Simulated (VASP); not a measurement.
# TiAs5 (P6/mmm) in VASP: single point with PBE

Aim: the single point of TiAs5 with PBE.

Program: VASP 6.6.1. These are calculated values, not measurements. Logs are shortened: lines on timing, memory, paths and dates and some standing lists are left out, and cuts for length are marked.

### 1 The cell of the first run

Symmetry: P6/mmm, No. 191, hexagonal system. The conventional cell has a = 5.184 Å, b = 5.184 Å, c = 5.311 Å, α = 90.00°, β = 90.00°, γ = 120.00°. Within 3.9 Å of Ti (site symmetry 6/mmm) lie 18 As at 2.99 to 3.71 Å. Within 3.4 Å of As (site symmetry mmm) lie 8 As at 2.59 to 3.05 Å. As (site symmetry -6m2) has 9 As at 2.99 to 3.05 Å and 3 Ti at 2.99 Å within 3.9 Å.

### 2 Single point, PBE, collinear spin

INCAR

```
SYSTEM = TiAs5
ALGO = Normal ; EDIFF = 1E-6
ENCUT = 500 ; GGA = PE
GGA_COMPAT = .FALSE. ; ISIF = 2
ISMEAR = 0 ; ISPIN = 2
LASPH = .TRUE. ; LCHARG = .TRUE.
LELF = .TRUE. ; LMAXMIX = 4
LORBIT = 11 ; LREAL = .FALSE.
LVHAR = .TRUE. ; LWAVE = .FALSE.
MAGMOM = 0.67 0 0 0 0 0 ; NBANDS = 32
NELM = 200 ; PREC = Accurate
SIGMA = 0.1
```

KPOINTS

```
k-points
0
G
  12 12 8
  0 0 0
```

POSCAR

```
TiAs5
1.0
    5.1838692328      0.0000000000      0.0000000000
   -2.5919346164      4.4893624455      0.0000000000
    0.0000000000      0.0000000000      5.3112428171
Ti As
1 5
Direct
    0.0000000000      0.0000000000      0.0000000000
    0.5000000000      0.0000000000      0.5000000000
    0.5000000000      0.5000000000      0.5000000000
    0.0000000000      0.5000000000      0.5000000000
    0.3333333333      0.6666666667      0.0000000000
    0.6666666667      0.3333333333      0.0000000000
```

Potentials or basis: VASP PAW PBE potentials, release 64 (Ti_sv, As).

Launch:

```bash
> cat potpaw_PBE.64/Ti_sv/POTCAR potpaw_PBE.64/As/POTCAR > POTCAR
> mpirun -np 1 vasp_std > vasp.out
```

OUTCAR:

```text
SYSTEM = TiAs5
   EDIFF = 1E-6
   ENCUT = 500
   GGA = PE
   ISIF = 2
   ISMEAR = 0
   ISPIN = 2
   LASPH = .TRUE.
   LORBIT = 11
   LREAL = .FALSE.
   NELM = 200
   PREC = Accurate

 ion  position               nearest neighbor table
   1  0.000  0.000  0.000-
   2  0.500  0.000  0.500-   3 2.59   4 2.59   3 2.59   4 2.59
   3  0.500  0.500  0.500-   2 2.59   2 2.59   4 2.59   4 2.59
   4  0.000  0.500  0.500-   2 2.59   2 2.59   3 2.59   3 2.59
   5  0.333  0.667  0.000-
   6  0.667  0.333  0.000-

  LATTYP: Found a hexagonal cell.
 ALAT       =     5.1838692328
 C/A-ratio  =     1.0245711415

  Lattice vectors:

 A1 = (   5.1838692328,   0.0000000000,   0.0000000000)
 A2 = (  -2.5919346164,   4.4893624455,   0.0000000000)
 A3 = (   0.0000000000,   0.0000000000,   5.3112428171)

Analysis of symmetry for initial positions (statically):
=====================================================================
 Subroutine PRICEL returns:
 Original cell was already a primitive cell.

 Routine SETGRP: Setting up the symmetry group for a
 hexagonal supercell.

 Subroutine GETGRP returns: Found 24 space group operations
 (whereof 24 operations were pure point group operations)
 out of a pool of 24 trial point group operations.

The static configuration has the point symmetry D_6h.

Analysis of symmetry for dynamics (positions and initial velocities):
=====================================================================
 Subroutine PRICEL returns:
 Original cell was already a primitive cell.

 Routine SETGRP: Setting up the symmetry group for a
 hexagonal supercell.

 Subroutine GETGRP returns: Found 24 space group operations
 (whereof 24 operations were pure point group operations)
 out of a pool of 24 trial point group operations.

The dynamic configuration has the point symmetry D_6h.

Analysis of structural, dynamic, and magnetic symmetry:
=====================================================================
 Subroutine PRICEL returns:
 Original cell was already a primitive cell.

 Routine SETGRP: Setting up the symmetry group for a
 hexagonal supercell.

 Subroutine GETGRP returns: Found 24 space group operations
 (whereof 24 operations were pure point group operations)
 out of a pool of 24 trial point group operations.

The overall configuration has the point symmetry D_6h.

 Subroutine INISYM returns: Found 24 space group operations
 (whereof 24 operations are pure point group operations),
 and found     1 'primitive' translations

----------------------------------------------------------------------------------------

                                     Primitive cell

  volume of cell :     123.6047

  direct lattice vectors                    reciprocal lattice vectors
     5.183869233  0.000000000  0.000000000     0.192906101  0.111374389  0.000000000
    -2.591934616  4.489362446  0.000000000     0.000000000  0.222748778  0.000000000
     0.000000000  0.000000000  5.311242817     0.000000000  0.000000000  0.188279850

  length of vectors
     5.183869233  5.183869233  5.311242817     0.222748778  0.222748778  0.188279850

  position of ions in fractional coordinates (direct lattice)
     0.000000000  0.000000000  0.000000000
     0.500000000  0.000000000  0.500000000
     0.500000000  0.500000000  0.500000000
     0.000000000  0.500000000  0.500000000
     0.333333333  0.666666667  0.000000000
     0.666666667  0.333333333  0.000000000

  ion indices of the primitive-cell ions
   primitive index   ion index
                 1           1
                 2           2
                 3           3
                 4           4
                 5           5
                 6           6

----------------------------------------------------------------------------------------

 KPOINTS: k-points

Automatic generation of k-mesh.
 Grid dimensions read from file:
 generate k-points for:   12   12    8

 Generating k-lattice:

  Cartesian coordinates                     Fractional coordinates (reciprocal lattice)
     0.016075508  0.009281199  0.000000000     0.083333333  0.000000000  0.000000000
     0.000000000  0.018562398  0.000000000     0.000000000  0.083333333  0.000000000
     0.000000000  0.000000000  0.023534981     0.000000000  0.000000000  0.125000000

  Length of vectors
     0.018562398  0.018562398  0.023534981

  Shift w.r.t. Gamma in fractional coordinates (k-lattice)
     0.000000000  0.000000000  0.000000000

 Subroutine IBZKPT returns following result:
 ===========================================

 Found     95 irreducible k-points:

 Following reciprocal coordinates:
            Coordinates               Weight
  0.000000  0.000000  0.000000      1.000000
  0.083333 -0.000000  0.000000      6.000000
  0.166667  0.000000  0.000000      6.000000
  0.250000 -0.000000  0.000000      6.000000
  0.333333 -0.000000  0.000000      6.000000
  0.416667 -0.000000  0.000000      6.000000
[... 16 lines left out ...]
  0.250000 -0.000000  0.125000     12.000000
  0.333333 -0.000000  0.125000     12.000000
 [... further k-points ...]
   k-points           NKPTS =     95   k-points in BZ     NKDIM =     95   number of bands    NBANDS=     32
   number of dos      NEDOS =    301   number of ions     NIONS =      6
   total plane-waves  NPLWV =  64000
   dimension x,y,z NGX =    40 NGY =   40 NGZ =   40
   dimension x,y,z NGXF=    80 NGYF=   80 NGZF=   80
   ions per type =               1   5
   NGX,Y,Z   is equivalent  to a cutoff of  12.83, 12.83, 12.52 a.u.
   NGXF,Y,Z  is equivalent  to a cutoff of  25.66, 25.66, 25.04 a.u.
 SYSTEM =  TiAs5
   PREC   = accura    normal or accurate (medium, high low for compatibility)
   ISTART =      0    job   : 0-new  1-cont  2-samecut
   ICHARG =      2    charge: 1-file 2-atom 10-const
   ISPIN  =      2    spin polarized calculation?
   LNONCOLLINEAR =      F non collinear calculations
   LSORBIT =      F    spin-orbit coupling
   LASPH  =      T    aspherical Exc in radial PAW
   ENCUT  =  500.0 eV  36.75 Ry    6.06 a.u.   9.45  9.45  9.68*2*pi/ulx,y,z
   NELM   =    200;   NELMIN=  2; NELMDL= -5     # of ELM steps
   EDIFF  = 0.1E-05   stopping-criterion for ELM
   LREAL  =      F    real-space projection
   EDIFFG = 0.1E-04   stopping-criterion for IOM
   NSW    =      0    number of steps for IOM
   IBRION =     -1    ionic relax: 0-MD 1-quasi-New 2-CG
   NFREE  =      0    steps in history (QN), initial steepest desc. (CG)
   ISIF   =      2    stress and relaxation
   ISYM   =      2    0-nonsym 1-usesym 2-fastsym
   POTIM  = 0.5000    time-step for ionic-motion
   TEBEG  =    0.0;   TEEND  =   0.0 temperature during run
   PSTRESS=    0.0 pullay stress
   NELECT =      37.0000    total number of electrons
   NUPDOWN=      -1.0000    fix difference up-down
   EMIN   =  10.00;   EMAX   =-10.00  energy-range for DOS
   EFERMI =   0.00;   METHOD = LEGACY
   ISMEAR =     0;   SIGMA  =   0.10  broadening in eV -4-tet -1-fermi 0-gaus
   EFERMI_NEDOS =   21; number of points for ismear=-14 and -15
   IALGO  =     38    algorithm
   IMIX   =      4    mixing-type and parameters
     AMIX     =   0.40;   BMIX     =  1.00
     AMIX_MAG =   1.60;   BMIX_MAG =  1.00
  volume/ion in A,a.u.               =      20.60       139.02
  Fermi-wavevector in a.u.,A,eV,Ry     =   1.095125  2.069487 16.317457  1.199299
  Thomas-Fermi vector in A             =   2.231443
   LORBIT       =     11    0 simple, 1 ext, 2 COOP (PROOUT), +10 PAW based schemes
   GGA     = PE    functional components
   LHFCALC =     F    Hartree Fock is set to
   AEXX    =    0.0000 exact exchange contribution
   IVDW    =     0    specifies the selected vdW correction
   LEPSILON=     F    determine dielectric tensor
   LRPA    =     F    only Hartree local field effects (RPA)
 spin polarized calculation
 Gauss-broadening in eV      SIGMA  =   0.10
  energy-cutoff  :      500.00
  volume of cell :      123.60
 maximum number of plane-waves:      3187
 NGX is ok and might be reduce to    40
   NGX = 19   NGY = 19   NGZ = 19

 number of electron      37.0000000 magnetization       0.0004231

 number of electron      37.0000000 magnetization      -0.0002221

 Free energy of the ion-electron system (eV)
  ---------------------------------------------------
  ext. energy  EPLUGINS =         0.00000000
  ---------------------------------------------------
  free energy    TOTEN  =       -28.33944580 eV

  energy without entropy =      -28.31606659  energy(sigma->0) =      -28.32775620

 E-fermi :   6.0482     XC(G=0): -10.3217

 val. band max:        6.0345621295   @ k =   0.0833  -0.0000   0.2500
 cond. band min:       6.0524380618   @ k =   0.1667   0.1667   0.1250
 fundamental gap:      0.0178759323
 Fermi energy:         6.0481862579

 spin component 1

 k-point     1 :       0.0000    0.0000    0.0000
  band No.  band energies     occupation
      1     -51.7211      1.00000
      2     -28.1707      1.00000
      3     -27.8623      1.00000
      4     -27.8623      1.00000
      5      -8.9696      1.00000
      6      -5.0287      1.00000
[... 22 lines left out ...]
     29      12.1547      0.00000
     30      12.4805      0.00000

 k-point     2 :       0.0833   -0.0000    0.0000
  band No.  band energies     occupation
      1     -51.7211      1.00000
      2     -28.1707      1.00000
      3     -27.8623      1.00000
      4     -27.8623      1.00000
      5      -8.9283      1.00000
      6      -4.9919      1.00000
[... 718 lines left out ...]
 k-point    24 :       0.3333   -0.0000    0.1250
  band No.  band energies     occupation
      1     -51.7211      1.00000
      2     -28.1707      1.00000
      3     -27.8632      1.00000
      4     -27.8625      1.00000
      5      -8.2923      1.00000
      6      -5.9466      1.00000
[... 22 lines left out ...]
     29      10.1826      0.00000
     30      10.6550      0.00000

 [... further k-points ...]

 spin component 2

 k-point     1 :       0.0000    0.0000    0.0000
  band No.  band energies     occupation
      1     -51.7213      1.00000
      2     -28.1710      1.00000
      3     -27.8624      1.00000
      4     -27.8624      1.00000
      5      -8.9696      1.00000
      6      -5.0287      1.00000
[... 22 lines left out ...]
     29      12.1544      0.00000
     30      12.4804      0.00000

 k-point     2 :       0.0833   -0.0000    0.0000
  band No.  band energies     occupation
      1     -51.7213      1.00000
      2     -28.1710      1.00000
      3     -27.8625      1.00000
      4     -27.8624      1.00000
      5      -8.9283      1.00000
      6      -4.9919      1.00000
[... 718 lines left out ...]
 k-point    24 :       0.3333   -0.0000    0.1250
  band No.  band energies     occupation
      1     -51.7213      1.00000
      2     -28.1709      1.00000
      3     -27.8633      1.00000
      4     -27.8626      1.00000
      5      -8.2923      1.00000
      6      -5.9466      1.00000
[... 22 lines left out ...]
     29      10.1825      0.00000
     30      10.6550      0.00000

 [... further k-points ...]

 [bands above 30 left out]

------------------------ aborting loop because EDIFF is reached ----------------------------------------

  FORCE on cell =-STRESS in cart. coord.  units (eV):
  Direction    XX          YY          ZZ          XY          YZ          ZX
  --------------------------------------------------------------------------------------
  -------------------------------------------------------------------------------------
  Total       -0.2211806     -0.2211806      0.3034108      0.0000000      0.0000000      0.0000000
  in kB       -2.8669672     -2.8669672      3.9328439      0.0000000      0.0000000      0.0000000
  external PRESSURE =      -0.6003635 kB  Pullay stress =       0.0000000 kB

 VOLUME and BASIS-vectors are now :
 -----------------------------------------------------------------------------
  energy-cutoff  :      500.00
  volume of cell :      123.60
      direct lattice vectors                 reciprocal lattice vectors
     5.183869233  0.000000000  0.000000000     0.192906101  0.111374389  0.000000000
    -2.591934616  4.489362446  0.000000000     0.000000000  0.222748778  0.000000000
     0.000000000  0.000000000  5.311242817     0.000000000  0.000000000  0.188279850

 POSITION                                       TOTAL-FORCE (eV/Angst)
 -----------------------------------------------------------------------------------
      0.00000      0.00000      0.00000        -0.000000      0.000000     -0.000000
      2.59193      0.00000      2.65562        -0.000000      0.000000     -0.000000
      1.29597      2.24468      2.65562        -0.000000      0.000000     -0.000000
     -1.29597      2.24468      2.65562        -0.000000      0.000000     -0.000000
     -0.00000      2.99291      0.00000        -0.000000      0.000000     -0.000000
      2.59193      1.49645      0.00000         0.000000     -0.000000      0.000000
 -----------------------------------------------------------------------------------
    total drift:                                0.000000     -0.000000      0.000000

  FREE ENERGIE OF THE ION-ELECTRON SYSTEM (eV)
  ---------------------------------------------------
  free  energy   TOTEN  =       -28.3394458033 eV

  energy  without entropy=      -28.3160665927  energy(sigma->0) =      -28.32775620

 total charge

# of ion       s       p       d       tot
------------------------------------------
    1        2.121   6.020   1.845   9.986
    2        1.337   1.287   0.070   2.694
    3        1.337   1.287   0.070   2.694
    4        1.337   1.287   0.070   2.694
    5        1.314   1.276   0.048   2.638
    6        1.314   1.276   0.048   2.638
--------------------------------------------------
tot          8.760  12.435   2.150  23.346

 magnetization (x)

# of ion       s       p       d       tot
------------------------------------------
    1       -0.000  -0.000  -0.000  -0.000
    2       -0.000   0.000  -0.000   0.000
    3       -0.000   0.000  -0.000   0.000
    4       -0.000   0.000  -0.000   0.000
    5        0.000   0.000  -0.000   0.000
    6        0.000   0.000  -0.000   0.000
--------------------------------------------------
tot         -0.000   0.000  -0.000  -0.000
```

Wall time 23 min (1 thread of Intel Xeon 8259CL, shared host); peak memory 0.65 GiB.

Results:

```
Free energy                                           : -28.3394 eV
Pressure                                              : -0.1 GPa
Net moment                                            : 0.00 μB per cell
Valence electrons inside the program's atomic spheres : Ti 9.99; As 2.69, 2.64 (each value once)
```

Stress tensor (GPa, compression positive):
```
-0.29  0.00  0.00
 0.00 -0.29  0.00
 0.00  0.00  0.39
```
